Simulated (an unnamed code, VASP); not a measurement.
# Two plane-wave programs on GaSb4

```
Ga Sb
1.0
    -2.49360    2.49360    4.88253
     2.49360   -2.49360    4.88253
     2.49360    2.49360   -4.88253
Ga Sb
1 4
Direct
  0.00000 0.00000 0.00000
  0.23700 0.23700 0.00000
  0.76300 0.76300 0.00000
  0.50000 0.00000 0.50000
  0.00000 0.50000 0.50000
```

Change from the starting cell: species swapped into the SnF4 type (I4/mmm, No. 139).

Alike in both runs: task single point; functional PBE; k mesh 6 × 6 × 6; occupations gaussian, width 0.1 eV; no spin polarisation.

```csv
,VASP,unnamed code
version,VASP 6.6.1,unnamed code
potentials or method,"VASP PAW PBE potentials, release 64 (Ga_d, Sb)","scalar-relativistic, plane waves, PAW"
plane-wave cutoff (eV),520,420
valence electrons in the cell,33,73
```

```csv
,VASP,unnamed code,unnamed code less VASP
gap on the k mesh at the Fermi level (eV),none,none,-
pressure (GPa),19.7,19.7,-0.03
"traceless stress, the component that is largest in VASP (GPa)",6.43,6.26,-0.170
rms of the force components (eV/Å),1.691,1.677,-0.0147
```

Atom by atom the forces differ by 0.015 eV/Å (rms over components). A gap of «none» marks a metal or a gap that the smearing closes. VASP's potentials hold 33 valence electrons a cell and the unnamed code's 73, so a difference there can come from the potentials and not from the codes.

Spin-orbit coupling is off throughout.

Cost of the runs:

- unnamed code: 19 s of wall time on 1 thread of an Intel Xeon at 2.5 GHz (Skylake/Cascade Lake), started by `dft run input.yaml --threads 1 --pin off --max-ram 2560MiB --backend cpu --events-out ev --progress --plain --runs-dir out`.

Each time is that of a single run on a shared host, so it is rough. A time includes anything else that the run computed. The unnamed code was a development build.
